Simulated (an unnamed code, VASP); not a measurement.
## Co3NiGe4: VASP beside the unnamed code

```
Co Ni Ge
1.0
     3.28848    1.89861    2.69271
    -3.28848    1.89861    2.69271
     0.00000   -3.79721    2.69271
Co Ni Ge
3 1 4
Direct
  0.86018 0.36607 0.13503
  0.13503 0.86018 0.36607
  0.36607 0.13503 0.86018
  0.63726 0.63726 0.63726
  0.33714 0.33714 0.33714
  0.16104 0.66013 0.84315
  0.84315 0.16104 0.66013
  0.66013 0.84315 0.16104
```

Alike in both runs: functional PBE; k mesh 12 × 12 × 12; occupations gaussian, width 0.1 eV; no spin polarisation.

The unnamed code relaxed the structure, and its values are those at the end. VASP's run is a single point on that final structure, the one shown.

|  | VASP | unnamed code |
| --- | --- | --- |
| version | VASP 6.6.1 | unnamed code |
| potentials or method | VASP PAW PBE potentials, release 64 (Co, Ni, Ge_d) | scalar-relativistic, plane waves, PAW |
| plane-wave cutoff (eV) | 520 | 420 |
| valence electrons in the cell | 93 | 125 |

VASP gave:

* gap on the k mesh at the Fermi level (eV): none
* pressure (GPa): 0.1
* rms of the force components (eV/Å): 0.005

Q: What did the unnamed code give for the same quantities?

A: gap on the k mesh at the Fermi level (eV): none; pressure (GPa): 0.0; rms of the force components (eV/Å): 0.000.

A gap of «none» marks a metal or a gap that the smearing closes. VASP's potentials hold 93 valence electrons a cell and the unnamed code's 125, so a difference there can come from the potentials and not from the codes.

Cost of the runs:

|  | VASP | unnamed code |
| --- | --- | --- |
| wall time | not given | 184 s |
| run on | 4 cores (one MPI rank each) | 4 threads |
| processor | virtual AMD Turin | AMD EPYC 7R43 (Zen 3) |
| launch command | `mpirun -np 4 vasp_std > vasp.out` | `dft run input.yaml --threads 4 --pin off --max-ram 8192MiB --backend cpu --events-out ev --progress --plain --runs-dir out` |

Each run was timed once on a shared host, so it is rough. The unnamed code's time covers its whole relaxation, of 2 steps. The unnamed code was a development build. These times show the scale of the cost.
